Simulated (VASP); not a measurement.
Hf2C5: single point with PBE

Crystal: Hf2C5.

```
CELL_PARAMETERS angstrom
4.66897 0.00000 0.00000
-2.33448 4.04344 0.00000
0.00000 0.00000 5.73776
ATOMIC_POSITIONS crystal
Hf 0.33333 0.66667 0.00000
Hf 0.66667 0.33333 0.00000
C 0.33333 0.66667 0.38776
C 0.33333 0.66667 0.61224
C 0.66667 0.33333 0.61224
C 0.66667 0.33333 0.38776
C 0.00000 0.00000 0.00000
```

The cell was generated, and may not be a known phase.

```json
{
  "Program": "VASP 6.6.1",
  "Task": "single point",
  "Functional": "PBE",
  "Potentials or basis": "VASP PAW PBE potentials, release 64 (Hf_pv, C)",
  "Cutoff": "600 eV",
  "k mesh": "4 × 4 × 3",
  "Occupations": "gaussian, width 0.2 eV",
  "Spin": "no spin polarisation",
  "Dipole correction": "no",
  "Further INCAR settings": "ALGO = Normal; EDIFF = 1e-06; NBANDS = 29"
}
```

```yaml
Pressure: -0.4 GPa
Largest_force: 0.105 eV/Å
Band_gap_on_the_k_mesh: zero (bands 20 and 21 overlap by 0.78 eV)
```

Forces on the atoms (eV/Å):
```
Hf   0.000  0.000  0.000
Hf   0.000  0.000  0.000
C    0.000  0.000 -0.105
C    0.000  0.000  0.105
C    0.000  0.000  0.105
C    0.000  0.000 -0.105
C    0.000  0.000  0.000
```

Stress tensor (GPa, compression positive):
```
-0.42  0.00  0.00
 0.00 -0.42  0.00
 0.00  0.00 -0.33
```

Levels at points of the mesh, in eV from the Fermi level:
| k point | band 16 | band 17 | band 18 | band 19 | band 20 | band 21 | band 22 | band 23 | band 24 | band 25 |
| --- | --- | --- | --- | --- | --- | --- | --- | --- | --- | --- |
| (0.00, 0.00, 0.00) | -2.80 | -2.80 | -0.51 | -0.51 | -0.30 | -0.30 | 0.23 | 0.31 | 1.66 | 1.66 |
| (0.50, 0.00, 0.00) | -2.38 | -2.19 | -1.32 | -1.09 | -0.84 | -0.48 | 0.31 | 1.40 | 2.32 | 2.50 |

It took 28 s on 1 thread of Intel Xeon 8481C (shared host), peak memory 0.26 GiB.

Caveat: the k points lie up to 0.39 Å⁻¹ apart, too coarse for converged energies and pressures of a metal; spin-orbit coupling is left out, which moves the levels of the heavy elements.
